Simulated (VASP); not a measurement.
Here is a VASP 6.6.1 calculation.

The input INCAR:

```
SYSTEM = HfO2
PREC = Accurate
ENCUT = 600
EDIFF = 1E-6
ISMEAR = 0
SIGMA = 0.02
LREAL = .False.
LASPH = .True.
NELM = 120
ALGO = Normal
ISIF = 2
LWAVE = .False.
LCHARG = .False.
GGA = PE
NBANDS = 18
GGA_COMPAT = .False.
```

KPOINTS

```
regular mesh
0
Gamma
  8 8 8
  0 0 0
```

POSCAR

```
HfO2
1.0
    0.0000000000      2.5490413288      2.5490413288
    2.5490413288      0.0000000000      2.5490413288
    2.5490413288      2.5490413288      0.0000000000
Hf O
1 2
Direct
    0.0000000000      0.0000000000      0.0000000000
    0.2500000000      0.2500000000      0.2500000000
    0.7500000000      0.7500000000      0.7500000000
```

Potentials or basis: VASP PAW PBE potentials, release 64 (Hf_pv, O).

Launch:

```console
$ cat potpaw_PBE.64/Hf_pv/POTCAR potpaw_PBE.64/O/POTCAR > POTCAR
$ mpirun -np 1 vasp_std > vasp.out
```

(1) Predict the band gap on the k mesh.

(2) Predict the pressure.

Answers

(1) 3.76 eV.

(2) -3.9 GPa.

Caveat: the cell stands under tension; spin-orbit coupling is left out, which moves the levels of the heavy elements.

The PBE single point behind this (3 atoms in its input) needed 36 s of wall time on one MPI rank of Intel Xeon 8259CL. The host was shared with other jobs.
